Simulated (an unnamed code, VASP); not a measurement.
## ZrS2: VASP beside the unnamed code

```
CELL_PARAMETERS angstrom
3.69138 0.00000 0.00000
-1.84569 3.19683 0.00000
0.00000 0.00000 6.04108
ATOMIC_POSITIONS crystal
Zr 0.00000 0.00000 0.00000
S 0.66667 0.33333 0.76209
S 0.33333 0.66667 0.23791
```

Alike in both runs: task single point; functional PBE; k mesh 6 × 6 × 2; no spin polarisation.

|  | VASP | unnamed code |
| --- | --- | --- |
| version | VASP 6.6.1 | unnamed code |
| potentials or method | VASP PAW PBE potentials, release 64 (Zr_sv, S), cutoff 500 eV | plane waves, PAW |
| occupations | gaussian, width 0.01 eV | fixed |
| valence electrons in the cell | 24 | 24 |

```csv
,VASP,unnamed code,unnamed code less VASP
gap on the k mesh at the Fermi level (eV),1.07,1.07,-0.003
```

The unnamed code's warnings: structure snapped to symmetry.

The k mesh is coarse, so the values compare programs but aren't converged.
